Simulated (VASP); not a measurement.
## LiCl: single point with PBE

LiCl:

```xyz
2
Lattice="0.0000 2.5389 2.5389 2.5389 0.0000 2.5389 2.5389 2.5389 0.0000" Properties=species:S:1:pos:R:3 pbc="T T T"
Li    0.0000    0.0000    0.0000
Cl    2.5389    2.5389    2.5389
```

```json
{
 "Program": "VASP 6.6.1",
 "Task": "single point",
 "Functional": "PBE",
 "Potentials or basis": "VASP PAW PBE potentials, release 64 (Li_sv, Cl)",
 "Cutoff": "750 eV",
 "k mesh": "6 × 6 × 6",
 "Occupations": "gaussian, width 0.01 eV",
 "Spin": "no spin polarisation",
 "Dipole correction": "no",
 "Further INCAR settings": "ALGO = Normal; EDIFF = 1e-06; NBANDS = 12"
}
```

```
Pressure               : 1.4 GPa
Band gap on the k mesh : 6.51 eV
```

Levels at points of the mesh, in eV from the valence-band top:
| k point | band 3 | band 4 | band 5 | band 6 | band 7 | band 8 |
| --- | --- | --- | --- | --- | --- | --- |
| (0.00, 0.00, 0.00) | 0.00 | 0.00 | 0.00 | 6.51 | 11.96 | 11.96 |
| (0.50, 0.00, 0.00) | -2.94 | -0.27 | -0.27 | 6.79 | 9.51 | 9.51 |
| (0.50, 0.50, 0.00) | -3.03 | -1.16 | -1.16 | 7.94 | 8.25 | 12.70 |

It took 8.8 s on 1 thread of Intel(R) Xeon(R) Processor (Emerald Rapids), on a shared host, peak memory 0.17 GiB.

A k mesh can miss the band edges. As with any semilocal functional, this PBE gap is likely too small.
